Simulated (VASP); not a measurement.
A run of VASP 6.6.1 is set up as follows.

Contents of INCAR:

```
PREC     = Accurate       # precision mode
ENCUT    = 600            # plane-wave cutoff, eV
EDIFF    = 1E-6           # SCF threshold, eV
ISMEAR   = 0              # smearing method
SIGMA    = 0.05           # smearing width, eV
LREAL    = False          # projectors in reciprocal space
LASPH    = True           # aspherical terms in the spheres
NELM     = 100            # most SCF steps
ALGO     = Normal         # electronic algorithm
ISIF     = 4              # what is computed and relaxed
LWAVE    = False          # write WAVECAR
LCHARG   = False          # write CHGCAR
GGA      = PS             # functional
IBRION   = 2              # ionic algorithm
NSW      = 60             # ionic steps
EDIFFG   = -0.01          # ionic threshold
```

The input KPOINTS:

```
regular mesh
0
Gamma
  6 6 6
```

Contents of POSCAR:

```
RaSe
1.0
    4.5743773804      0.0000000000      0.0000000000
   -2.2871886902      3.9615270179      0.0000000000
    0.0000000000      0.0000000000      4.1709925579
Ra Se
1 1
Direct
    0.0000000000      0.0000000000      0.0000000000
    0.6666666667      0.3333333333      0.5000000000
```

Potentials or basis: VASP PAW PBE potentials, release 64 (Ra_sv, Se).

Command:

```console
$ cat potpaw_PBE.64/Ra_sv/POTCAR potpaw_PBE.64/Se/POTCAR > POTCAR
$ mpirun -np 1 vasp_std > vasp.out
```

(1) Estimate the band gap on the k mesh.

## Answers

(1) 1.61 eV.

Caveat: spin-orbit coupling is left out, which moves the levels of the heavy elements.

Time and hardware: the PBEsol cell relaxation behind this (2 atoms in its input) took 22 s of wall time on one MPI rank of Intel Xeon 6975P-C (Granite Rapids). The host was shared with other jobs, which can slow a run.
